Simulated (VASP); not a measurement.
# Ca2TiO3 (Cm) in VASP: single point with PBE

Aim: the single point of Ca2TiO3 with PBE.

Program: VASP 6.6.1. These are calculated values, not measurements. Logs are shortened: lines on timing, memory, paths and dates and some standing lists are left out, and cuts for length are marked.

## 1. The cell of the first run

It takes space group Cm (No. 8, monoclinic). Conventional cell: a = 4.973 Å, b = 4.690 Å, c = 11.156 Å, α = 90.00°, β = 98.14°, γ = 90.00°. Ti (site symmetry m) has 5 O at 2.00 to 2.38 Å within 2.6 Å. O (site symmetry m) has 4 Ti at 2.09 to 2.88 Å and 2 Ca at 2.30 Å and 6 O at 3.01 to 3.09 Å within 3.1 Å. Within 2.6 Å of O (site symmetry m) lie 1 Ti at 2.00 Å and 4 Ca at 2.36 to 2.52 Å. O (site symmetry m) has 1 Ti at 2.00 Å and 4 Ca at 2.36 to 2.52 Å within 2.6 Å. Ca (site symmetry m) has 5 O at 2.30 to 2.52 Å within 3.0 Å. Ca (site symmetry m) has 5 O at 2.30 to 2.52 Å within 3.0 Å.

## 2. Single point, PBE

The input, INCAR:

```
SYSTEM = Ca2TiO3
ALGO = Normal
EDIFF = 1E-6
ENCUT = 600
GGA = PE
GGA_COMPAT = .False.
ISIF = 2
ISMEAR = -1
LASPH = .True.
LCHARG = .False.
LREAL = .False.
LWAVE = .False.
NBANDS = 34
NELM = 120
PREC = Accurate
SIGMA = 0.1
```

The input, KPOINTS:

```
k-points
0
Gamma
  6 6 2
  0 0 0
```

The input, POSCAR:

```
Ca2TiO3
1.0
    2.4866860000      2.3448590000      0.0000000000
    2.4866860000     -2.3448590000      0.0000000000
    1.5796700000      0.0000000000    -11.0440680000
Ti O Ca
1 3 2
Direct
    0.7731903655      0.7731903655      0.4958374082
    0.1941323750      0.1941323750      0.4958314851
    0.7972824505      0.7972824505      0.3154869258
    0.6827915200      0.6827915200      0.6761892673
    0.3092237544      0.3092237544      0.2883505498
    0.1773795345      0.1773795345      0.7033043638
```

Potentials or basis: VASP PAW PBE potentials, release 64 (Ti_sv, O, Ca_sv).

Run with:

```
cat potpaw_PBE.64/Ti_sv/POTCAR potpaw_PBE.64/O/POTCAR potpaw_PBE.64/Ca_sv/POTCAR > POTCAR
mpirun -np 1 vasp_std > vasp.out
```

OUTCAR:

```text
SYSTEM = Ca2TiO3
   EDIFF = 1E-6
   ENCUT = 600
   GGA = PE
   ISIF = 2
   ISMEAR = -1
   LASPH = .True.
   LREAL = .False.
   NELM = 120
   PREC = Accurate

 ion  position               nearest neighbor table
   1  0.773  0.773  0.496-   4 2.00   3 2.00   2 2.09   2 2.38   2 2.38
   2  0.194  0.194  0.496-   1 2.09   6 2.30   5 2.30   1 2.38   1 2.38
   3  0.797  0.797  0.315-   1 2.00   5 2.36   5 2.36   5 2.49   5 2.52
   4  0.683  0.683  0.676-   1 2.00   6 2.36   6 2.36   6 2.49   6 2.52
   5  0.309  0.309  0.288-   2 2.30   3 2.36   3 2.36   3 2.49   3 2.52
   6  0.177  0.177  0.703-   2 2.30   4 2.36   4 2.36   4 2.49   4 2.52

  LATTYP: Found a base centered monoclinic cell.
 ALAT       =     4.9733720000
 B/A-ratio  =     0.9429654568
 C/A-ratio  =     2.2432403538
 COS(beta)  =    -0.1415922935

  Lattice vectors:

 A1 = (  -2.4866860000,  -2.3448590000,   0.0000000000)
 A2 = (  -2.4866860000,   2.3448590000,   0.0000000000)
 A3 = (   1.5796700000,   0.0000000000, -11.0440680000)

Analysis of symmetry for initial positions (statically):
=====================================================================
 Subroutine PRICEL returns:
 Original cell was already a primitive cell.

 Routine SETGRP: Setting up the symmetry group for a
 base centered monoclinic supercell.

 Subroutine GETGRP returns: Found  2 space group operations
 (whereof  2 operations were pure point group operations)
 out of a pool of  4 trial point group operations.

The static configuration has the point symmetry C_1h.

Analysis of symmetry for dynamics (positions and initial velocities):
=====================================================================
 Subroutine PRICEL returns:
 Original cell was already a primitive cell.

 Routine SETGRP: Setting up the symmetry group for a
 base centered monoclinic supercell.

 Subroutine GETGRP returns: Found  2 space group operations
 (whereof  2 operations were pure point group operations)
 out of a pool of  4 trial point group operations.

The dynamic configuration has the point symmetry C_1h.

 Subroutine INISYM returns: Found  2 space group operations
 (whereof  2 operations are pure point group operations),
 and found     1 'primitive' translations

----------------------------------------------------------------------------------------

                                     Primitive cell
[... 99 lines left out ...]
   EDIFF  = 0.1E-05   stopping-criterion for ELM
   LREAL  =      F    real-space projection
   EDIFFG = 0.1E-04   stopping-criterion for IOM
   NSW    =      0    number of steps for IOM
   IBRION =     -1    ionic relax: 0-MD 1-quasi-New 2-CG
   NFREE  =      0    steps in history (QN), initial steepest desc. (CG)
   ISIF   =      2    stress and relaxation
   ISYM   =      2    0-nonsym 1-usesym 2-fastsym
   POTIM  = 0.5000    time-step for ionic-motion
   TEBEG  =    0.0;   TEEND  =   0.0 temperature during run
   PSTRESS=    0.0 pullay stress
   NELECT =      50.0000    total number of electrons
   NUPDOWN=      -1.0000    fix difference up-down
   EMIN   =  10.00;   EMAX   =-10.00  energy-range for DOS
   EFERMI =   0.00;   METHOD = LEGACY
   ISMEAR =    -1;   SIGMA  =   0.10  broadening in eV -4-tet -1-fermi 0-gaus
   EFERMI_NEDOS =   21; number of points for ismear=-14 and -15
   IALGO  =     38    algorithm
   IMIX   =      4    mixing-type and parameters
     AMIX     =   0.40;   BMIX     =  1.00
     AMIX_MAG =   1.60;   BMIX_MAG =  1.00
  volume/ion in A,a.u.               =      21.47       144.86
  Fermi-wavevector in a.u.,A,eV,Ry     =   1.194261  2.256826 19.405436  1.426259
  Thomas-Fermi vector in A             =   2.330255
   LORBIT       =      0    0 simple, 1 ext, 2 COOP (PROOUT), +10 PAW based schemes
   GGA     = PE    functional components
   LHFCALC =     F    Hartree Fock is set to
   AEXX    =    0.0000 exact exchange contribution
   IVDW    =     0    specifies the selected vdW correction
   LEPSILON=     F    determine dielectric tensor
   LRPA    =     F    only Hartree local field effects (RPA)
 non-spin polarized calculation
  energy-cutoff  :      600.00
  volume of cell :      128.79
 maximum number of plane-waves:      4321
   NGX = 13   NGY = 13   NGZ = 45

 number of electron      50.0000000 magnetization

 Free energy of the ion-electron system (eV)
  ---------------------------------------------------
  ext. energy  EPLUGINS =         0.00000000
  ---------------------------------------------------
  free energy    TOTEN  =       -41.58595903 eV

  energy without entropy =      -41.46087041  energy(sigma->0) =      -41.52341472

 E-fermi :   3.6034     XC(G=0):  -8.1053

 val. band max:        3.5720205270   @ k =   0.5000   0.5000   0.5000
 cond. band min:       3.6140413716   @ k =  -0.3333   0.3333   0.0000
 fundamental gap:      0.0420208446
 Fermi energy:         3.6034328472

 k-point     1 :       0.0000    0.0000    0.0000
  band No.  band energies     occupation
      1     -54.7546      2.00000
      2     -38.2941      2.00000
      3     -38.2936      2.00000
      4     -31.2705      2.00000
      5     -30.9329      2.00000
      6     -30.8737      2.00000
[... 877 lines left out ...]
     33       6.2932      0.00000
     34       6.9907      0.00000

 [... further k-points ...]

------------------------ aborting loop because EDIFF is reached ----------------------------------------

  FORCE on cell =-STRESS in cart. coord.  units (eV):
  Direction    XX          YY          ZZ          XY          YZ          ZX
  --------------------------------------------------------------------------------------
  -------------------------------------------------------------------------------------
  Total       -5.5103251     -4.3492829     -1.0887074      0.0000000      0.0000000     -0.0019321
  in kB      -68.5474106    -54.1042637    -13.5433159      0.0000000      0.0000000     -0.0240350
  external PRESSURE =     -45.3983300 kB  Pullay stress =       0.0000000 kB

 VOLUME and BASIS-vectors are now :
 -----------------------------------------------------------------------------
  energy-cutoff  :      600.00
  volume of cell :      128.79
      direct lattice vectors                 reciprocal lattice vectors
     2.486686000  2.344859000  0.000000000     0.201070823  0.213232437  0.028759833
     2.486686000 -2.344859000  0.000000000     0.201070823 -0.213232437  0.028759833
     1.579670000  0.000000000-11.044068000     0.000000000  0.000000000 -0.090546346

 POSITION                                       TOTAL-FORCE (eV/Angst)
 -----------------------------------------------------------------------------------
      4.62862      0.00000     -5.47606        -0.021754      0.000000      0.000375
      1.74874      0.00000     -5.47600         0.019530      0.000000     -0.000504
      4.46355      0.00000     -3.48426        -0.002870      0.000000      0.033299
      4.46393      0.00000     -7.46788        -0.002476      0.000000     -0.031888
      1.99338      0.00000     -3.18456         0.003945      0.000000      0.050606
      1.99316      0.00000     -7.76734         0.003625      0.000000     -0.051888
 -----------------------------------------------------------------------------------
    total drift:                               -0.000700      0.000000      0.000494

  FREE ENERGIE OF THE ION-ELECTRON SYSTEM (eV)
  ---------------------------------------------------
  free  energy   TOTEN  =       -41.5859590259 eV

  energy  without entropy=      -41.4608704148  energy(sigma->0) =      -41.52341472
```

OSZICAR:

```text
N       E                     dE             d eps       ncg     rms          rms(c)
DAV:   1     0.654294485423E+03    0.65429E+03   -0.27141E+04  1792   0.163E+03
DAV:   2     0.192168613832E+02   -0.63508E+03   -0.61533E+03  2176   0.480E+02
DAV:   3    -0.468484031797E+02   -0.66065E+02   -0.65358E+02  2664   0.144E+02
DAV:   4    -0.514939223348E+02   -0.46455E+01   -0.45871E+01  2976   0.361E+01
DAV:   5    -0.517892609195E+02   -0.29534E+00   -0.29479E+00  2488   0.638E+00    0.198E+01
DAV:   6    -0.437938469100E+02    0.79954E+01   -0.85298E+01  2474   0.527E+01    0.127E+01
DAV:   7    -0.420392658000E+02    0.17546E+01   -0.23394E+01  2608   0.314E+01    0.626E+00
DAV:   8    -0.417688578352E+02    0.27041E+00   -0.30516E+00  2430   0.861E+00    0.322E+00
DAV:   9    -0.416147419250E+02    0.15412E+00   -0.12973E+00  2718   0.572E+00    0.141E+00
DAV:  10    -0.415837994062E+02    0.30943E-01   -0.18285E-01  2494   0.259E+00    0.420E-01
DAV:  11    -0.415848855678E+02   -0.10862E-02   -0.91233E-03  2520   0.636E-01    0.230E-01
DAV:  12    -0.415859031721E+02   -0.10176E-02   -0.20887E-03  2362   0.320E-01    0.617E-02
DAV:  13    -0.415859438445E+02   -0.40672E-04   -0.46402E-04  2568   0.151E-01    0.229E-02
DAV:  14    -0.415859474582E+02   -0.36137E-05   -0.42859E-05  2226   0.475E-02    0.110E-02
DAV:  15    -0.415859585506E+02   -0.11092E-04   -0.21296E-05  2216   0.247E-02    0.523E-03
DAV:  16    -0.415859590259E+02   -0.47524E-06   -0.25199E-06  1794   0.108E-02
   1 F= -.41585959E+02 E0= -.41523415E+02  d E =-.125089E+00
```

Wall time 3.5 min (1 thread of Intel Xeon 8481C, shared host); peak memory 0.33 GiB.

What came out:

* Free energy: -41.5860 eV
* Pressure: -4.5 GPa
* Largest force: 0.052 eV/Å
* Band gap on the k mesh: zero (bands 25 and 26 overlap by 1.40 eV)

Forces on the atoms (eV/Å):
```
Ti  -0.022  0.000  0.000
O    0.020  0.000 -0.001
O   -0.003  0.000  0.033
O   -0.002  0.000 -0.032
Ca   0.004  0.000  0.051
Ca   0.004  0.000 -0.052
```

Caveat: the stress differs along the axes, from -7 to -1 GPa; semilocal functionals often make such compounds metallic where correlation or magnetic order opens a gap, which also shifts bond lengths.

The gap in the log of VASP goes by the Fermi energy; the results here count the filled bands.